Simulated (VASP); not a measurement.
# LaSi3Rh (I4mm) in VASP: relaxation of cell and atoms with LDA

Aim: the relaxation of cell and atoms of LaSi3Rh with LDA.

All numbers are computed with VASP 6.6.1; they aren't measurements. Logs are shortened: lines on timing, memory, paths and dates and some standing lists are left out, and cuts for length are marked.

### 1 The cell of the first run

Symmetry: I4mm, No. 107, tetragonal system. Conventional cell: a = 4.214 Å, b = 4.214 Å, c = 9.735 Å, α = 90.00°, β = 90.00°, γ = 90.00°. Within 4.3 Å of La (site symmetry 4mm) lie 13 Si at 3.10 to 4.02 Å and 5 Rh at 3.34 to 3.36 Å and 4 La at 4.21 Å. Within 3.1 Å of Si (site symmetry 4mm) lie 1 Rh at 2.35 Å and 4 Si at 2.57 Å and 4 La at 3.10 Å. Si (site symmetry 2mm) has 2 Rh at 2.35 Å and 6 Si at 2.57 to 2.98 Å and 4 La at 3.13 to 3.31 Å within 3.4 Å. Within 3.1 Å of Rh (site symmetry 4mm) lie 5 Si at 2.35 Å.

### 2 Relaxation of cell and atoms, LDA

The input, INCAR:

```
SYSTEM = LaSi3Rh
PREC     = Accurate       ! precision mode
ENCUT    = 600            ! plane-wave cutoff, eV
EDIFF    = 1E-7           ! SCF threshold, eV
ISMEAR   = -1             ! smearing method
SIGMA    = 0.15           ! smearing width, eV
LREAL    = .FALSE.        ! projectors in reciprocal space
LASPH    = .TRUE.         ! aspherical terms in the spheres
NELM     = 80             ! most SCF steps
ALGO     = Normal         ! electronic algorithm
ISIF     = 3              ! what is computed and relaxed
LWAVE    = .FALSE.        ! write WAVECAR
LCHARG   = .FALSE.        ! write CHGCAR
IBRION   = 2              ! ionic algorithm
NSW      = 80             ! ionic steps
EDIFFG   = -0.001         ! ionic threshold
```

The input, KPOINTS:

```
Automatic mesh
0
G
  12 12 12
  0 0 0
```

The input, POSCAR:

```
LaSi3Rh
1.0
   -2.1071908865      2.1071908865      4.8675436067
    2.1071908865     -2.1071908865      4.8675436067
    2.1071908865      2.1071908865     -4.8675436067
La Si Rh
1 3 1
Direct
    0.9996712070      0.9996712070      0.0000000000
    0.4124678159      0.4124678159      0.0000000000
    0.2618708933      0.7618708933      0.5000000000
    0.7618708933      0.2618708933      0.5000000000
    0.6541181804      0.6541181804      0.0000000000
```

Potentials or basis: VASP PAW LDA potentials, release 64 (La, Si, Rh_pv).

Run with:

```sh
> cat potpaw_LDA.64/La/POTCAR potpaw_LDA.64/Si/POTCAR potpaw_LDA.64/Rh_pv/POTCAR > POTCAR
> mpirun -np 1 vasp_std > vasp.out
```

OUTCAR:

```text
SYSTEM = LaSi3Rh
   PREC = Accurate
   ENCUT = 600
   EDIFF = 1E-7
   ISMEAR = -1
   LREAL = .FALSE.
   LASPH = .TRUE.
   NELM = 80
   ISIF = 3
   IBRION = 2
   NSW = 80
   EDIFFG = -0.001

 ion  position               nearest neighbor table
   1  1.000  1.000  0.000-   2 3.10   2 3.10   2 3.10   2 3.10   4 3.13   3 3.13   3 3.13   4 3.13
                             4 3.31   3 3.31   4 3.31   3 3.31   5 3.34   5 3.34   5 3.34   5 3.34
   2  0.412  0.412  0.000-   5 2.35   4 2.57   3 2.57   3 2.57   4 2.57   1 3.10   1 3.10   1 3.10
                             1 3.10
   3  0.262  0.762  0.500-   5 2.35   5 2.35   2 2.57   2 2.57   4 2.98   4 2.98   4 2.98   4 2.98
                             1 3.13   1 3.13   1 3.31   1 3.31
   4  0.762  0.262  0.500-   5 2.35   5 2.35   2 2.57   2 2.57   3 2.98   3 2.98   3 2.98   3 2.98
                             1 3.13   1 3.13   1 3.31   1 3.31
   5  0.654  0.654  0.000-   2 2.35   4 2.35   3 2.35   3 2.35   4 2.35   1 3.34   1 3.34   1 3.34
                             1 3.34   1 3.36

  LATTYP: Found a body centered tetragonal cell.
 ALAT       =     4.2143817730
 C/A-ratio  =     2.3099680422

  Lattice vectors:

 A1 = (  -2.1071908865,   2.1071908865,   4.8675436067)
 A2 = (   2.1071908865,  -2.1071908865,   4.8675436067)
 A3 = (   2.1071908865,   2.1071908865,  -4.8675436067)

Analysis of symmetry for initial positions (statically):
=====================================================================
 Subroutine PRICEL returns:
 Original cell was already a primitive cell.

 Routine SETGRP: Setting up the symmetry group for a
 body centered tetragonal supercell.

 Subroutine GETGRP returns: Found  8 space group operations
 (whereof  8 operations were pure point group operations)
 out of a pool of 16 trial point group operations.

The static configuration has the point symmetry C_4v.

Analysis of symmetry for dynamics (positions and initial velocities):
=====================================================================
 Subroutine PRICEL returns:
 Original cell was already a primitive cell.

 Routine SETGRP: Setting up the symmetry group for a
 body centered tetragonal supercell.

 Subroutine GETGRP returns: Found  8 space group operations
 (whereof  8 operations were pure point group operations)
 out of a pool of 16 trial point group operations.

The dynamic configuration has the point symmetry C_4v.

 Subroutine INISYM returns: Found  8 space group operations
 (whereof  8 operations are pure point group operations),
 and found     1 'primitive' translations

----------------------------------------------------------------------------------------

                                     Primitive cell

  volume of cell :      86.4525

  direct lattice vectors                    reciprocal lattice vectors
    -2.107190887  2.107190887  4.867543607     0.000000000  0.237282727  0.102721216
     2.107190887 -2.107190887  4.867543607     0.237282727  0.000000000  0.102721216
     2.107190887  2.107190887 -4.867543607     0.237282727  0.237282727  0.000000000

  length of vectors
     5.707318777  5.707318777  5.707318777     0.258562837  0.258562837  0.335568451

  position of ions in fractional coordinates (direct lattice)
     0.999671207  0.999671207  0.000000000
     0.412467816  0.412467816  0.000000000
     0.261870893  0.761870893  0.500000000
     0.761870893  0.261870893  0.500000000
     0.654118180  0.654118180  0.000000000

  ion indices of the primitive-cell ions
   primitive index   ion index
                 1           1
                 2           2
                 3           3
                 4           4
                 5           5

----------------------------------------------------------------------------------------

 KPOINTS: Automatic mesh

Automatic generation of k-mesh.
 Grid dimensions read from file:
 generate k-points for:   12   12   12

 Generating k-lattice:

  Cartesian coordinates                     Fractional coordinates (reciprocal lattice)
     0.000000000  0.019773561  0.008560101     0.083333333  0.000000000  0.000000000
     0.019773561  0.000000000  0.008560101     0.000000000  0.083333333  0.000000000
     0.019773561  0.019773561  0.000000000     0.000000000  0.000000000  0.083333333

  Length of vectors
     0.021546903  0.021546903  0.027964038

  Shift w.r.t. Gamma in fractional coordinates (k-lattice)
     0.000000000  0.000000000  0.000000000

 Subroutine IBZKPT returns following result:
 ===========================================

 Found    163 irreducible k-points:

 Following reciprocal coordinates:
            Coordinates               Weight
  0.000000  0.000000  0.000000      1.000000
  0.083333  0.000000 -0.000000      8.000000
  0.166667  0.000000 -0.000000      8.000000
  0.250000  0.000000 -0.000000      8.000000
  0.333333 -0.000000  0.000000      8.000000
  0.416667  0.000000  0.000000      8.000000
[... 16 lines left out ...]
  0.500000  0.166667  0.000000     16.000000
 -0.416667  0.166667 -0.000000     16.000000
 [... further k-points ...]
   k-points           NKPTS =    163   k-points in BZ     NKDIM =    163   number of bands    NBANDS=     23
   number of dos      NEDOS =    301   number of ions     NIONS =      5
   total plane-waves  NPLWV = 110592
   dimension x,y,z NGX =    48 NGY =   48 NGZ =   48
   dimension x,y,z NGXF=    96 NGYF=   96 NGZF=   96
   ions per type =               1   3   1
   NGX,Y,Z   is equivalent  to a cutoff of  13.98, 13.98, 13.98 a.u.
   NGXF,Y,Z  is equivalent  to a cutoff of  27.96, 27.96, 27.96 a.u.
 SYSTEM =  LaSi3Rh
   PREC   = accura    normal or accurate (medium, high low for compatibility)
   ISTART =      0    job   : 0-new  1-cont  2-samecut
   ICHARG =      2    charge: 1-file 2-atom 10-const
   ISPIN  =      1    spin polarized calculation?
   LNONCOLLINEAR =      F non collinear calculations
   LSORBIT =      F    spin-orbit coupling
   LASPH  =      T    aspherical Exc in radial PAW
   ENCUT  =  600.0 eV  44.10 Ry    6.64 a.u.  11.40 11.40 11.40*2*pi/ulx,y,z
   NELM   =     80;   NELMIN=  2; NELMDL= -5     # of ELM steps
   EDIFF  = 0.1E-06   stopping-criterion for ELM
   LREAL  =      F    real-space projection
   EDIFFG = -.1E-02   stopping-criterion for IOM
   NSW    =     80    number of steps for IOM
   IBRION =      2    ionic relax: 0-MD 1-quasi-New 2-CG
   NFREE  =      1    steps in history (QN), initial steepest desc. (CG)
   ISIF   =      3    stress and relaxation
   ISYM   =      2    0-nonsym 1-usesym 2-fastsym
   POTIM  = 0.5000    time-step for ionic-motion
   TEBEG  =    0.0;   TEEND  =   0.0 temperature during run
   PSTRESS=    0.0 pullay stress
   NELECT =      38.0000    total number of electrons
   NUPDOWN=      -1.0000    fix difference up-down
   EMIN   =  10.00;   EMAX   =-10.00  energy-range for DOS
   EFERMI =   0.00;   METHOD = LEGACY
   ISMEAR =    -1;   SIGMA  =   0.15  broadening in eV -4-tet -1-fermi 0-gaus
   EFERMI_NEDOS =   21; number of points for ismear=-14 and -15
   IALGO  =     38    algorithm
   IMIX   =      4    mixing-type and parameters
     AMIX     =   0.40;   BMIX     =  1.00
     AMIX_MAG =   1.60;   BMIX_MAG =  1.00
  volume/ion in A,a.u.               =      17.29       116.68
  Fermi-wavevector in a.u.,A,eV,Ry     =   1.244735  2.352208 21.080387  1.549365
  Thomas-Fermi vector in A             =   2.378988
   LORBIT       =      0    0 simple, 1 ext, 2 COOP (PROOUT), +10 PAW based schemes
   GGA     = CA    functional components
   LHFCALC =     F    Hartree Fock is set to
   AEXX    =    0.0000 exact exchange contribution
   IVDW    =     0    specifies the selected vdW correction
   LEPSILON=     F    determine dielectric tensor
   LRPA    =     F    only Hartree local field effects (RPA)
 conjugate gradient relaxation of ions
 non-spin polarized calculation
  energy-cutoff  :      600.00
  volume of cell :       86.45
 maximum number of plane-waves:      2927
 NGX is ok and might be reduce to    48

--------------------------------------- Ionic step        1  -------------------------------------------

 number of electron      38.0000001 magnetization

 Free energy of the ion-electron system (eV)
  ---------------------------------------------------
  ext. energy  EPLUGINS =         0.00000000
  ---------------------------------------------------
  free energy    TOTEN  =       -36.75789289 eV

  energy without entropy =      -36.63188566  energy(sigma->0) =      -36.69488928

------------------------ aborting loop because EDIFF is reached ----------------------------------------

  FORCE on cell =-STRESS in cart. coord.  units (eV):
  Direction    XX          YY          ZZ          XY          YZ          ZX
  --------------------------------------------------------------------------------------
  -------------------------------------------------------------------------------------
  Total        0.1506775      0.1506775      0.0670758      0.0000000      0.0000000      0.0000000
  in kB        2.7924236      2.7924236      1.2430802      0.0000000      0.0000000      0.0000000
  external PRESSURE =       2.2759758 kB  Pullay stress =       0.0000000 kB
[... 98 lines left out ...]
  FREE ENERGIE OF THE ION-ELECTRON SYSTEM (eV)
  ---------------------------------------------------
  free  energy   TOTEN  =       -36.7580728771 eV

  energy  without entropy=      -36.6318307665  energy(sigma->0) =      -36.69495182

[... ionic steps 4 to 11 ...]

--------------------------------------- Ionic step       12  -------------------------------------------

 number of electron      38.0000001 magnetization

------------------------ aborting loop because EDIFF is reached ----------------------------------------

  FORCE on cell =-STRESS in cart. coord.  units (eV):
  Direction    XX          YY          ZZ          XY          YZ          ZX
  --------------------------------------------------------------------------------------
  -------------------------------------------------------------------------------------
  Total        0.0033810      0.0033810      0.0007296      0.0000000     -0.0000000      0.0000000
  in kB        0.0625772      0.0625772      0.0135030      0.0000000     -0.0000000      0.0000000
  external PRESSURE =       0.0462191 kB  Pullay stress =       0.0000000 kB
[... 63 lines left out ...]
  energy  without entropy=      -36.6315864219  energy(sigma->0) =      -36.69488689

--------------------------------------- Ionic step       14  -------------------------------------------

 number of electron      38.0000001 magnetization

 Free energy of the ion-electron system (eV)
  ---------------------------------------------------
  ext. energy  EPLUGINS =         0.00000000
  ---------------------------------------------------
  free energy    TOTEN  =       -36.75818735 eV

  energy without entropy =      -36.63158520  energy(sigma->0) =      -36.69488627

 E-fermi :  10.1411     XC(G=0): -11.5201

 val. band max:       10.1408110523   @ k =  -0.2500  -0.2500   0.0833
 cond. band min:      10.1420576041   @ k =   0.1667   0.0833   0.0833
 fundamental gap:      0.0012465518
 Fermi energy:        10.1411053973

 k-point     1 :       0.0000    0.0000    0.0000
  band No.  band energies     occupation
      1     -36.3829      2.00000
      2     -36.3829      2.00000
      3     -36.3705      2.00000
      4     -21.9354      2.00000
      5      -6.0229      2.00000
      6      -5.7196      2.00000
[... 613 lines left out ...]
     22      12.2209      0.00000
     23      12.3835      0.00000

 [... further k-points ...]

------------------------ aborting loop because EDIFF is reached ----------------------------------------

  FORCE on cell =-STRESS in cart. coord.  units (eV):
  Direction    XX          YY          ZZ          XY          YZ          ZX
  --------------------------------------------------------------------------------------
  -------------------------------------------------------------------------------------
  Total       -0.0009322     -0.0009322      0.0016124      0.0000000      0.0000000      0.0000000
  in kB       -0.0172519     -0.0172519      0.0298407      0.0000000      0.0000000      0.0000000
  external PRESSURE =      -0.0015544 kB  Pullay stress =       0.0000000 kB
[... 20 lines left out ...]
  FREE ENERGIE OF THE ION-ELECTRON SYSTEM (eV)
  ---------------------------------------------------
  free  energy   TOTEN  =       -36.7581873474 eV

  energy  without entropy=      -36.6315852019  energy(sigma->0) =      -36.69488627

 reached required accuracy - stopping structural energy minimisation
```

It took 2.1 h on 1 thread of Intel Xeon 8259CL, shared host; peak memory 0.67 GiB.

Results:

```yaml
Free_energy: -36.7582 eV
Relaxed_volume: 17.31 Å³/atom
Relaxed_cell: a = 5.706 Å, b = 5.706 Å, c = 5.706 Å, α = 136.60°, β = 136.60°, γ = 63.05°
Space_group_after_relaxing_to_0.1_Å: I4mm (No. 107)
Energy_gained_by_relaxing: 0.1 meV/atom
Ionic_steps: 14
Pressure_after_relaxing: 0.0 GPa
Band_gap_on_the_k_mesh: zero (bands 19 and 20 overlap by 1.74 eV)
```

Step by step:
| step | energy change (eV) | largest force (eV/Å) | pressure (GPa) | volume (Å³) |
| --- | --- | --- | --- | --- |
| 1 | 0.0000 | 0.0421 | 0.23 | 86.45 |
| 2 | -0.0001 | 0.0153 | -0.29 | 86.76 |
| 3 | -0.0002 | 0.0269 | -0.05 | 86.62 |
| 4 | -0.0002 | 0.0154 | -0.03 | 86.60 |
| 5 | -0.0003 | 0.0177 | 0.03 | 86.55 |
| 6 | -0.0003 | 0.0171 | 0.01 | 86.57 |
| 7 | -0.0003 | 0.0057 | -0.02 | 86.58 |
| 8 | -0.0003 | 0.0046 | -0.01 | 86.58 |
| 9 | -0.0003 | 0.0049 | -0.02 | 86.58 |
| 10 | -0.0003 | 0.0020 | 0.02 | 86.55 |
| 11 | -0.0003 | 0.0030 | 0.00 | 86.57 |
| 12 | -0.0003 | 0.0025 | 0.00 | 86.56 |
| 13 | -0.0003 | 0.0013 | 0.01 | 86.57 |
| 14 | -0.0003 | 0.0004 | 0.00 | 86.57 |

Final structure:
```xyz
5
Lattice="-2.1095 2.1095 4.8635 2.1095 -2.1095 4.8635 2.1095 2.1095 -4.8635" Properties=species:S:1:pos:R:3 pbc="T T T"
La    0.0000    0.0000    0.0006
Si    2.1095    2.1095   -0.8564
Si    2.1095    0.0000    2.5482
Si    0.0000    2.1095    2.5482
Rh    0.0000    0.0000    6.3617
```

Caveat: spin-orbit coupling is left out, which moves the levels of the heavy elements.
